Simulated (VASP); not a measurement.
# GaN (P1) in VASP: further runs, part 2 of 2

VASP 6.6.1. Earlier steps stand in the parts before.

### Step 3. Single point, HF

File POSCAR:

```
GaN
1.0
    0.0000000000      2.2300000000      2.2300000000
    2.2300000000      0.0000000000      2.2300000000
    2.2300000000      2.2300000000      0.0000000000
Ga N
1 1
Direct
    0.0000000000      0.0000000000      0.0000000000
    0.2720000000      0.2500000000      0.2360000000
```

File INCAR.step1:

```
SYSTEM = GaN
PREC = Accurate ; ENCUT = 520
EDIFF = 1E-5 ; ISMEAR = 0
SIGMA = 0.01 ; LREAL = .False.
LASPH = .True. ; NELM = 120
ALGO = Normal ; ISIF = 2
LWAVE = .True. ; LCHARG = .False.
GGA = PE ; NBANDS = 16
GGA_COMPAT = .False.
```

File INCAR.step2:

```
SYSTEM = GaN
PREC = Accurate ; ENCUT = 520
EDIFF = 1E-6 ; ISMEAR = 0
SIGMA = 0.01 ; LREAL = .False.
LASPH = .True. ; NELM = 120
ALGO = Normal ; ISIF = 2
LWAVE = .False. ; LCHARG = .False.
GGA = PE ; LHFCALC = .True.
AEXX = 1.0 ; ALDAC = 0.0
AGGAC = 0.0 ; PRECFOCK = Normal
ISTART = 1 ; NBANDS = 16
GGA_COMPAT = .False.
```

File KPOINTS:

```
regular mesh
0
Gamma
  3 3 3
  0 0 0
```

Potentials or basis: VASP PAW PBE potentials, release 64 (Ga_d, N).

On the command line:

```
cat potpaw_PBE.64/Ga_d/POTCAR potpaw_PBE.64/N/POTCAR > POTCAR
cp INCAR.step1 INCAR
mpirun -np 1 vasp_std > vasp.out
cp INCAR.step2 INCAR
mpirun -np 1 vasp_std > vasp.out
```

OUTCAR:

```text
SYSTEM = GaN
   PREC = Accurate
   ENCUT = 520
   EDIFF = 1E-6
   ISMEAR = 0
   LREAL = .False.
   LASPH = .True.
   NELM = 120
   ISIF = 2
   GGA = PE
   LHFCALC = .True.
   AEXX = 1.0
   PRECFOCK = Normal
   ISTART = 1

 ion  position               nearest neighbor table
   1  0.000  0.000  0.000-   2 1.87   2 1.93   2 1.95   2 1.97
   2  0.272  0.250  0.236-   1 1.87   1 1.93   1 1.95   1 1.97

  LATTYP: Found a face centered cubic cell.
 ALAT       =     4.4600000000

  Lattice vectors:

 A1 = (   0.0000000000,   2.2300000000,   2.2300000000)
 A2 = (   2.2300000000,   0.0000000000,   2.2300000000)
 A3 = (   2.2300000000,   2.2300000000,   0.0000000000)

Analysis of symmetry for initial positions (statically):
=====================================================================
 Subroutine PRICEL returns:
 Original cell was already a primitive cell.

 Routine SETGRP: Setting up the symmetry group for a
 face centered cubic supercell.

 Subroutine GETGRP returns: Found  1 space group operations
 (whereof  1 operations were pure point group operations)
 out of a pool of 48 trial point group operations.

The static configuration has the point symmetry C_1 .

Analysis of symmetry for dynamics (positions and initial velocities):
=====================================================================
 Subroutine PRICEL returns:
 Original cell was already a primitive cell.

 Routine SETGRP: Setting up the symmetry group for a
 face centered cubic supercell.

 Subroutine GETGRP returns: Found  1 space group operations
 (whereof  1 operations were pure point group operations)
 out of a pool of 48 trial point group operations.

The dynamic configuration has the point symmetry C_1 .

 Subroutine INISYM returns: Found  1 space group operations
 (whereof  1 operations are pure point group operations),
 and found     1 'primitive' translations

----------------------------------------------------------------------------------------

                                     Primitive cell

  volume of cell :      22.1791

  direct lattice vectors                    reciprocal lattice vectors
     0.000000000  2.230000000  2.230000000    -0.224215247  0.224215247  0.224215247
     2.230000000  0.000000000  2.230000000     0.224215247 -0.224215247  0.224215247
     2.230000000  2.230000000  0.000000000     0.224215247  0.224215247 -0.224215247

  length of vectors
     3.153696244  3.153696244  3.153696244     0.388352199  0.388352199  0.388352199

  position of ions in fractional coordinates (direct lattice)
     0.000000000  0.000000000  0.000000000
     0.272000000  0.250000000  0.236000000

  ion indices of the primitive-cell ions
   primitive index   ion index
                 1           1
                 2           2

----------------------------------------------------------------------------------------

 KPOINTS: regular mesh

Automatic generation of k-mesh.
 Grid dimensions read from file:
 generate k-points for:    3    3    3

 Generating k-lattice:

[... 27 lines left out ...]
  0.000000 -0.333333  0.333333      2.000000
  0.333333  0.000000 -0.333333      2.000000
  0.333333  0.333333 -0.333333      2.000000
 -0.333333  0.333333 -0.333333      2.000000
  0.333333 -0.333333 -0.333333      2.000000
   k-points           NKPTS =     14   k-points in BZ     NKDIM =     27   number of bands    NBANDS=     16
   number of dos      NEDOS =    301   number of ions     NIONS =      2
   total plane-waves  NPLWV =  13824
   dimension x,y,z NGX =    24 NGY =   24 NGZ =   24
   dimension x,y,z NGXF=    48 NGYF=   48 NGZF=   48
   ions per type =               1   1
   NGX,Y,Z   is equivalent  to a cutoff of  12.65, 12.65, 12.65 a.u.
   NGXF,Y,Z  is equivalent  to a cutoff of  25.30, 25.30, 25.30 a.u.
 SYSTEM =  GaN
   PREC   = accura    normal or accurate (medium, high low for compatibility)
   ISTART =      1    job   : 0-new  1-cont  2-samecut
   ICHARG =      0    charge: 1-file 2-atom 10-const
   ISPIN  =      1    spin polarized calculation?
   LNONCOLLINEAR =      F non collinear calculations
   LSORBIT =      F    spin-orbit coupling
   LASPH  =      T    aspherical Exc in radial PAW
   ENCUT  =  520.0 eV  38.22 Ry    6.18 a.u.   5.86  5.86  5.86*2*pi/ulx,y,z
   NELM   =    120;   NELMIN=  2; NELMDL=  0     # of ELM steps
   EDIFF  = 0.1E-05   stopping-criterion for ELM
   LREAL  =      F    real-space projection
   EDIFFG = 0.1E-04   stopping-criterion for IOM
   NSW    =      0    number of steps for IOM
   IBRION =     -1    ionic relax: 0-MD 1-quasi-New 2-CG
   NFREE  =      0    steps in history (QN), initial steepest desc. (CG)
   ISIF   =      2    stress and relaxation
   ISYM   =      3    0-nonsym 1-usesym 2-fastsym
   POTIM  = 0.5000    time-step for ionic-motion
   TEBEG  =    0.0;   TEEND  =   0.0 temperature during run
   PSTRESS=    0.0 pullay stress
   NELECT =      18.0000    total number of electrons
   NUPDOWN=      -1.0000    fix difference up-down
   EMIN   =  10.00;   EMAX   =-10.00  energy-range for DOS
   EFERMI =   0.00;   METHOD = LEGACY
   ISMEAR =     0;   SIGMA  =   0.01  broadening in eV -4-tet -1-fermi 0-gaus
   EFERMI_NEDOS =   21; number of points for ismear=-14 and -15
   IALGO  =     38    algorithm
   IMIX   =      1    mixing-type and parameters
     AMIX     =   0.40;   BMIX     =  1.00
     AMIX_MAG =   1.60;   BMIX_MAG =  1.00
  volume/ion in A,a.u.               =      11.09        74.84
  Fermi-wavevector in a.u.,A,eV,Ry     =   1.527041  2.885690 31.726818  2.331855
  Thomas-Fermi vector in A             =   2.634992
   LORBIT       =      0    0 simple, 1 ext, 2 COOP (PROOUT), +10 PAW based schemes
   GGA     = PE    functional components
   LHFCALC =     T    Hartree Fock is set to
   PRECFOCK=normal    Normal, Fast or Accurate (Low or Medium for compatibility)
   ENCUT4O =  -1.0   cutoff for four orbital integrals eV
   NKREDX  =     1    reduce k-point grid by
   NKREDY  =     1    reduce k-point grid by
   NKREDZ  =     1    reduce k-point grid by
   AEXX    =    1.0000 exact exchange contribution
   HFSCREEN=    0.0000 screening length (either q_TF or 0.3 A-1)
   HFSCREENC=   0.0000 screening length for correlation (either q_TF or 0.3 A-1)
   ENCUTFOCK=  -1.0 apply spherical cutoff to Coloumb kernel
   IVDW    =     0    specifies the selected vdW correction
   LEPSILON=     F    determine dielectric tensor
   LRPA    =     F    only Hartree local field effects (RPA)
 non-spin polarized calculation
 Gauss-broadening in eV      SIGMA  =   0.01
  energy-cutoff  :      520.00
  volume of cell :       22.18
 maximum number of plane-waves:       609
  NGX = 18; NGY = 18; NGZ = 18

 number of electron      18.0000014 magnetization

 Free energy of the ion-electron system (eV)
  ---------------------------------------------------
  ext. energy  EPLUGINS =         0.00000000
  ---------------------------------------------------
  free energy    TOTEN  =       -24.09893813 eV

  energy without entropy =      -24.09893813  energy(sigma->0) =      -24.09893813

 E-fermi :   2.0031     XC(G=0):   0.0000

 val. band max:        1.8325445910   @ k =   0.0000   0.0000   0.0000
 cond. band min:      13.1886031680   @ k =   0.0000   0.0000   0.0000
 fundamental gap:     11.3560585769
 Fermi energy:         2.0031453113

 k-point     1 :       0.0000    0.0000    0.0000
  band No.  band energies     occupation
      1     -20.2257      2.00000
      2     -20.0444      2.00000
      3     -20.0423      2.00000
      4     -19.8321      2.00000
      5     -19.6857      2.00000
      6     -19.6844      2.00000
[... 243 lines left out ...]
      3     -19.8403      2.00000
      4     -19.7387      2.00000
      5     -19.6768      2.00000
      6     -15.5009      2.00000
[... 8 lines left out ...]
     15      31.7996      0.00000
     16      36.9624      0.00000

------------------------ aborting loop because EDIFF is reached ----------------------------------------

  FORCE on cell =-STRESS in cart. coord.  units (eV):
  Direction    XX          YY          ZZ          XY          YZ          ZX
  --------------------------------------------------------------------------------------
  -------------------------------------------------------------------------------------
  Total        1.0495379      1.0660619      1.0139759     -0.5164517      0.3540982     -0.2502198
  in kB       75.8165670     77.0102298     73.2476398    -37.3074619     25.5793657    -18.0753922
  external PRESSURE =      75.3581455 kB  Pullay stress =       0.0000000 kB

 VOLUME and BASIS-vectors are now :
 -----------------------------------------------------------------------------
  energy-cutoff  :      520.00
  volume of cell :       22.18
      direct lattice vectors                 reciprocal lattice vectors
     0.000000000  2.230000000  2.230000000    -0.224215247  0.224215247  0.224215247
     2.230000000  0.000000000  2.230000000     0.224215247 -0.224215247  0.224215247
     2.230000000  2.230000000  0.000000000     0.224215247  0.224215247 -0.224215247

 POSITION                                       TOTAL-FORCE (eV/Angst)
 -----------------------------------------------------------------------------------
      0.00000      0.00000      0.00000        -0.547526      0.384165      0.798484
      1.08378      1.13284      1.16406         0.547526     -0.384165     -0.798484
 -----------------------------------------------------------------------------------
    total drift:                                0.000230     -0.000054     -0.000307

  FREE ENERGIE OF THE ION-ELECTRON SYSTEM (eV)
  ---------------------------------------------------
  free  energy   TOTEN  =       -24.0989381268 eV

  energy  without entropy=      -24.0989381268  energy(sigma->0) =      -24.09893813
```

Wall time 9.4 min (1 thread of AMD EPYC, shared host); peak memory 0.12 GiB.

Results:

| Quantity | Value |
| --- | --- |
| Free energy | -24.0989 eV |
| Pressure | 7.5 GPa |
| Largest force | 1.042 eV/Å |
| Band gap on the k mesh | 11.36 eV |

Forces in eV/Å, atoms in the order of the input:
```
Ga  -0.548  0.384  0.798
N    0.548 -0.384 -0.798
```

Caveat: the k points lie up to 0.81 Å⁻¹ apart; the PAW data sets were made with another functional, which shifts forces and pressure a little.
